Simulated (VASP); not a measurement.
# Li3S2 (P-1) in VASP: single point with PBE

Aim: the single point of Li3S2 with PBE.

Everything below comes from runs of VASP 6.6.1. Logs are shortened: lines on timing, memory, paths and dates and some standing lists are left out, and cuts for length are marked.

### Step 1. The cell of the first run

The typed cell holds 5 atoms: a = 3.915 Å, b = 4.289 Å, c = 5.425 Å, α = 97.26°, β = 100.05°, γ = 115.99°.

### Step 2. Single point, PBE

INCAR

```
SYSTEM = Li3S2
ALGO = Normal ; EDIFF = 1E-7
ENCUT = 520 ; GGA = PE
ISIF = 2 ; ISMEAR = 0
LASPH = .TRUE. ; LCHARG = .FALSE.
LREAL = .FALSE. ; LWAVE = .FALSE.
NBANDS = 18 ; NELM = 80
PREC = Accurate ; SIGMA = 0.1
```

KPOINTS

```
k-points
0
G
  12 10 8
  0 0 0
```

POSCAR

```
Li3S2
1.0
    3.9151113470     -0.0016428521      0.0001450543
   -1.8778714534      3.8564111418     -0.0029187398
   -0.9471043464     -1.2198541973      5.2002547533
Li S
3 2
Direct
    0.0000000000      0.0000000000      0.0000000000
    0.5691407556      0.3134839722      0.6868062633
    0.4308592444      0.6865160278      0.3131937367
    0.7264543091      0.2855313345      0.2515771401
    0.2735456909      0.7144686655      0.7484228599
```

Potentials or basis: VASP PAW PBE potentials, release 64 (Li_sv, S).

Launch:

```sh
$ cat potpaw_PBE.64/Li_sv/POTCAR potpaw_PBE.64/S/POTCAR > POTCAR
$ mpirun -np 1 vasp_std > vasp.out
```

OUTCAR:

```text
SYSTEM = Li3S2
   EDIFF = 1E-7
   ENCUT = 520
   GGA = PE
   ISIF = 2
   ISMEAR = 0
   LASPH = .TRUE.
   LREAL = .FALSE.
   NELM = 80
   PREC = Accurate

 ion  position               nearest neighbor table
   1  0.000  0.000  0.000-   4 2.40   5 2.40   4 2.57   5 2.57
   2  0.569  0.313  0.687-   5 2.41   5 2.46   5 2.48   4 2.54
   3  0.431  0.687  0.313-   4 2.41   4 2.46   4 2.48   5 2.54
   4  0.726  0.286  0.252-   1 2.40   3 2.41   3 2.46   3 2.48   2 2.54   1 2.57
   5  0.274  0.714  0.748-   1 2.40   2 2.41   2 2.46   2 2.48   3 2.54   1 2.57

  LATTYP: Found a triclinic cell.
 ALAT       =     3.9151116944
 B/A-ratio  =     1.7777571470
 C/A-ratio  =     1.3855876585
 COS(alpha) =     0.0202444082
 COS(beta)  =     0.1744602299
 COS(gamma) =     0.8325435689

  Lattice vectors:

 A1 = (   3.9151113470,  -0.0016428521,   0.0001450543)
 A2 = (   5.7929828004,  -3.8580539939,   0.0030637941)
 A3 = (   0.9471043464,   1.2198541973,  -5.2002547533)

Analysis of symmetry for initial positions (statically):
=====================================================================
 Subroutine PRICEL returns:
 Original cell was already a primitive cell.

 Routine SETGRP: Setting up the symmetry group for a
 triclinic supercell.

 Subroutine GETGRP returns: Found  2 space group operations
 (whereof  2 operations were pure point group operations)
 out of a pool of  2 trial point group operations.

The static configuration has the point symmetry S_2 .

Analysis of symmetry for dynamics (positions and initial velocities):
=====================================================================
 Subroutine PRICEL returns:
 Original cell was already a primitive cell.

 Routine SETGRP: Setting up the symmetry group for a
 triclinic supercell.

 Subroutine GETGRP returns: Found  2 space group operations
 (whereof  2 operations were pure point group operations)
 out of a pool of  2 trial point group operations.

The dynamic configuration has the point symmetry S_2 .

 Subroutine INISYM returns: Found  2 space group operations
 (whereof  2 operations are pure point group operations),
 and found     1 'primitive' translations

----------------------------------------------------------------------------------------

                                     Primitive cell

  volume of cell :      78.4858

  direct lattice vectors                    reciprocal lattice vectors
     3.915111347 -0.001642852  0.000145054     0.255469996  0.124457899  0.075722682
    -1.877871453  3.856411142 -0.002918740     0.000106596  0.259406428  0.060869898
    -0.947104346 -1.219854197  5.200254753    -0.000007066  0.000142125  0.192330324

  length of vectors
     3.915111694  4.289325892  5.424730445     0.294089463  0.266452342  0.192330376

  position of ions in fractional coordinates (direct lattice)
     0.000000000  0.000000000  0.000000000
     0.569140756  0.313483972  0.686806263
     0.430859244  0.686516028  0.313193737
     0.726454309  0.285531334  0.251577140
     0.273545691  0.714468665  0.748422860

  ion indices of the primitive-cell ions
   primitive index   ion index
                 1           1
                 2           2
                 3           3
                 4           4
                 5           5

----------------------------------------------------------------------------------------

 KPOINTS: k-points

Automatic generation of k-mesh.
 Grid dimensions read from file:
 generate k-points for:   12   10    8

 Generating k-lattice:

  Cartesian coordinates                     Fractional coordinates (reciprocal lattice)
     0.021289166  0.010371492  0.006310223     0.083333333 -0.000000000 -0.000000000
     0.000010660  0.025940643  0.006086990     0.000000000  0.100000000  0.000000000
    -0.000000883  0.000017766  0.024041290     0.000000000 -0.000000000  0.125000000

  Length of vectors
     0.024507455  0.026645234  0.024041297

  Shift w.r.t. Gamma in fractional coordinates (k-lattice)
     0.000000000  0.000000000  0.000000000

 Subroutine IBZKPT returns following result:
 ===========================================

 Found    484 irreducible k-points:

 Following reciprocal coordinates:
            Coordinates               Weight
  0.000000  0.000000  0.000000      1.000000
  0.083333  0.000000  0.000000      2.000000
  0.166667 -0.000000  0.000000      2.000000
  0.250000 -0.000000  0.000000      2.000000
  0.333333 -0.000000  0.000000      2.000000
  0.416667  0.000000  0.000000      2.000000
[... 16 lines left out ...]
  0.250000  0.200000  0.000000      2.000000
  0.333333  0.200000  0.000000      2.000000
 [... further k-points ...]
   k-points           NKPTS =    484   k-points in BZ     NKDIM =    484   number of bands    NBANDS=     18
   number of dos      NEDOS =    301   number of ions     NIONS =      5
   total plane-waves  NPLWV =  38400
   dimension x,y,z NGX =    30 NGY =   32 NGZ =   40
   dimension x,y,z NGXF=    60 NGYF=   64 NGZF=   80
   ions per type =               3   2
   NGX,Y,Z   is equivalent  to a cutoff of  12.74, 12.40, 12.26 a.u.
   NGXF,Y,Z  is equivalent  to a cutoff of  25.48, 24.81, 24.52 a.u.
 SYSTEM =  Li3S2
   PREC   = accura    normal or accurate (medium, high low for compatibility)
   ISTART =      0    job   : 0-new  1-cont  2-samecut
   ICHARG =      2    charge: 1-file 2-atom 10-const
   ISPIN  =      1    spin polarized calculation?
   LNONCOLLINEAR =      F non collinear calculations
   LSORBIT =      F    spin-orbit coupling
   LASPH  =      T    aspherical Exc in radial PAW
   ENCUT  =  520.0 eV  38.22 Ry    6.18 a.u.   7.28  7.98 10.09*2*pi/ulx,y,z
   NELM   =     80;   NELMIN=  2; NELMDL= -5     # of ELM steps
   EDIFF  = 0.1E-06   stopping-criterion for ELM
   LREAL  =      F    real-space projection
   EDIFFG = 0.1E-05   stopping-criterion for IOM
   NSW    =      0    number of steps for IOM
   IBRION =     -1    ionic relax: 0-MD 1-quasi-New 2-CG
   NFREE  =      0    steps in history (QN), initial steepest desc. (CG)
   ISIF   =      2    stress and relaxation
   ISYM   =      2    0-nonsym 1-usesym 2-fastsym
   POTIM  = 0.5000    time-step for ionic-motion
   TEBEG  =    0.0;   TEEND  =   0.0 temperature during run
   PSTRESS=    0.0 pullay stress
   NELECT =      21.0000    total number of electrons
   NUPDOWN=      -1.0000    fix difference up-down
   EMIN   =  10.00;   EMAX   =-10.00  energy-range for DOS
   EFERMI =   0.00;   METHOD = LEGACY
   ISMEAR =     0;   SIGMA  =   0.10  broadening in eV -4-tet -1-fermi 0-gaus
   EFERMI_NEDOS =   21; number of points for ismear=-14 and -15
   IALGO  =     38    algorithm
   IMIX   =      4    mixing-type and parameters
     AMIX     =   0.40;   BMIX     =  1.00
     AMIX_MAG =   1.60;   BMIX_MAG =  1.00
  volume/ion in A,a.u.               =      15.70       105.93
  Fermi-wavevector in a.u.,A,eV,Ry     =   1.054915  1.993501 15.141195  1.112846
  Thomas-Fermi vector in A             =   2.190094
   LORBIT       =      0    0 simple, 1 ext, 2 COOP (PROOUT), +10 PAW based schemes
   GGA     = PE    functional components
   LHFCALC =     F    Hartree Fock is set to
   AEXX    =    0.0000 exact exchange contribution
   IVDW    =     0    specifies the selected vdW correction
   LEPSILON=     F    determine dielectric tensor
   LRPA    =     F    only Hartree local field effects (RPA)
 non-spin polarized calculation
 Gauss-broadening in eV      SIGMA  =   0.10
  energy-cutoff  :      520.00
  volume of cell :       78.49
 maximum number of plane-waves:      2137
 NGX is ok and might be reduce to    30

 number of electron      20.9999997 magnetization

 Free energy of the ion-electron system (eV)
  ---------------------------------------------------
  ext. energy  EPLUGINS =         0.00000000
  ---------------------------------------------------
  free energy    TOTEN  =       -19.18854750 eV

  energy without entropy =      -19.18549413  energy(sigma->0) =      -19.18702082

 E-fermi :   2.9867     XC(G=0):  -8.7669

 val. band max:        2.9849387719   @ k =  -0.0833   0.1000   0.2500
 cond. band min:       2.9879048605   @ k =   0.2500   0.3000   0.2500
 fundamental gap:      0.0029660886
 Fermi energy:         2.9867255932

 k-point     1 :       0.0000    0.0000    0.0000
  band No.  band energies     occupation
      1     -42.6096      2.00000
      2     -42.3925      2.00000
      3     -42.3803      2.00000
      4      -9.8190      2.00000
      5      -8.1378      2.00000
      6      -1.5115      2.00000
[... 10 lines left out ...]
     17       9.6951      0.00000
     18      11.4632      0.00000

 k-point     2 :       0.0833    0.0000    0.0000
  band No.  band energies     occupation
      1     -42.6095      2.00000
      2     -42.3924      2.00000
      3     -42.3803      2.00000
      4      -9.7857      2.00000
      5      -8.1548      2.00000
      6      -1.4440      2.00000
[... 10 lines left out ...]
     17       9.9594      0.00000
     18      11.1236      0.00000

 k-point     3 :       0.1667   -0.0000    0.0000
  band No.  band energies     occupation
      1     -42.6093      2.00000
      2     -42.3924      2.00000
      3     -42.3803      2.00000
      4      -9.6879      2.00000
      5      -8.2082      2.00000
      6      -1.2453      2.00000
[... 10 lines left out ...]
     17      10.3441      0.00000
     18      10.6692      0.00000

 k-point     4 :       0.2500   -0.0000    0.0000
  band No.  band energies     occupation
      1     -42.6091      2.00000
      2     -42.3923      2.00000
      3     -42.3802      2.00000
      4      -9.5321      2.00000
      5      -8.3036      2.00000
      6      -0.9316      2.00000
[... 10 lines left out ...]
     17      10.7545      0.00000
     18      11.0876      0.00000

 k-point     5 :       0.3333   -0.0000    0.0000
  band No.  band energies     occupation
      1     -42.6088      2.00000
      2     -42.3922      2.00000
      3     -42.3801      2.00000
      4      -9.3300      2.00000
      5      -8.4461      2.00000
      6      -0.5840      2.00000
[... 10 lines left out ...]
     17      11.2031      0.00000
     18      11.7017      0.00000

 k-point     6 :       0.4167    0.0000    0.0000
  band No.  band energies     occupation
      1     -42.6086      2.00000
      2     -42.3921      2.00000
      3     -42.3801      2.00000
      4      -9.0990      2.00000
      5      -8.6342      2.00000
      6      -0.5070      2.00000
[... 10 lines left out ...]
     17      11.0800      0.00000
     18      12.0440      0.00000

 k-point     7 :       0.5000   -0.0000    0.0000
  band No.  band energies     occupation
      1     -42.6085      2.00000
      2     -42.3922      2.00000
      3     -42.3801      2.00000
      4      -8.8812      2.00000
      5      -8.8365      2.00000
      6      -0.5643      2.00000
[... 10 lines left out ...]
     17      11.1986      0.00000
     18      12.2529      0.00000

 k-point     8 :       0.0000    0.1000    0.0000
  band No.  band energies     occupation
      1     -42.6095      2.00000
      2     -42.3922      2.00000
      3     -42.3806      2.00000
      4      -9.7801      2.00000
      5      -8.1769      2.00000
      6      -1.4143      2.00000
[... 10 lines left out ...]
     17       9.8286      0.00000
     18      11.3817      0.00000
[... 229 lines left out ...]
     17      10.1065      0.00000
     18      10.8541      0.00000

 k-point    20 :       0.0000    0.2000    0.0000
  band No.  band energies     occupation
      1     -42.6094      2.00000
      2     -42.3914      2.00000
      3     -42.3814      2.00000
      4      -9.6672      2.00000
      5      -8.2904      2.00000
      6      -1.1345      2.00000
[... 10 lines left out ...]
     17      10.2554      0.00000
     18      11.3837      0.00000

 k-point    21 :       0.0833    0.2000    0.0000
  band No.  band energies     occupation
      1     -42.6092      2.00000
      2     -42.3914      2.00000
      3     -42.3814      2.00000
      4      -9.5467      2.00000
      5      -8.4154      2.00000
      6      -0.8194      2.00000
[... 10 lines left out ...]
     17      10.5342      0.00000
     18      11.4841      0.00000

 k-point    22 :       0.1667    0.2000    0.0000
  band No.  band energies     occupation
      1     -42.6090      2.00000
      2     -42.3914      2.00000
      3     -42.3814      2.00000
      4      -9.3701      2.00000
      5      -8.5537      2.00000
      6      -0.4123      2.00000
[... 10 lines left out ...]
     17      10.8716      0.00000
     18      11.2026      0.00000

 k-point    23 :       0.2500    0.2000    0.0000
  band No.  band energies     occupation
      1     -42.6088      2.00000
      2     -42.3912      2.00000
      3     -42.3814      2.00000
      4      -9.1497      2.00000
      5      -8.7027      2.00000
      6      -0.1783      2.00000
[... 10 lines left out ...]
     17      11.0116      0.00000
     18      11.2930      0.00000

 k-point    24 :       0.3333    0.2000    0.0000
  band No.  band energies     occupation
      1     -42.6086      2.00000
      2     -42.3911      2.00000
      3     -42.3814      2.00000
      4      -8.9458      2.00000
      5      -8.8197      2.00000
      6      -0.5873      2.00000
[... 10 lines left out ...]
     17      11.5552      0.00000
     18      11.7492      0.00000

 [... further k-points ...]

------------------------ aborting loop because EDIFF is reached ----------------------------------------

  FORCE on cell =-STRESS in cart. coord.  units (eV):
  Direction    XX          YY          ZZ          XY          YZ          ZX
  --------------------------------------------------------------------------------------
  -------------------------------------------------------------------------------------
  Total       -0.0484984     -0.0159621     -0.0559286     -0.0004562      0.0070267     -0.0075127
  in kB       -0.9900274     -0.3258437     -1.1417045     -0.0093137      0.1434407     -0.1533616
  external PRESSURE =      -0.8191919 kB  Pullay stress =       0.0000000 kB

 VOLUME and BASIS-vectors are now :
 -----------------------------------------------------------------------------
  energy-cutoff  :      520.00
  volume of cell :       78.49
      direct lattice vectors                 reciprocal lattice vectors
     3.915111347 -0.001642852  0.000145054     0.255469996  0.124457899  0.075722682
    -1.877871453  3.856411142 -0.002918740     0.000106596  0.259406428  0.060869898
    -0.947104346 -1.219854197  5.200254753    -0.000007066  0.000142125  0.192330324

 POSITION                                       TOTAL-FORCE (eV/Angst)
 -----------------------------------------------------------------------------------
      0.00000      0.00000      0.00000         0.000000      0.000000     -0.000000
      0.98909      0.37018      3.57074         0.001825      0.003904     -0.002675
      0.10105      2.26473      1.62675        -0.001825     -0.003904      0.002675
      2.06969      0.79305      1.30754        -0.000922     -0.000060     -0.002189
     -0.97955      1.84187      3.88994         0.000922      0.000060      0.002189
 -----------------------------------------------------------------------------------
    total drift:                                0.000000     -0.000000     -0.000000

  FREE ENERGIE OF THE ION-ELECTRON SYSTEM (eV)
  ---------------------------------------------------
  free  energy   TOTEN  =       -19.1885475032 eV

  energy  without entropy=      -19.1854941269  energy(sigma->0) =      -19.18702082
```

It took 5.6 min on 1 thread of AMD EPYC 9R45 (Zen 5), shared host; peak memory 0.55 GiB.

What came out:

```
Free energy            : -19.1885 eV
Largest force          : 0.005 eV/Å
Band gap on the k mesh : zero (an odd number of electrons rules out a gap without spin polarisation)
```

Forces on the atoms (eV/Å):
```
Li   0.000  0.000  0.000
Li   0.002  0.004 -0.003
Li  -0.002 -0.004  0.003
S   -0.001  0.000 -0.002
S    0.001  0.000  0.002
```

Caveat: the cutoff is under 1.25 times the usual one of these potentials, so pressure, stress and relaxed cells hold a basis-set (Pulay) error.
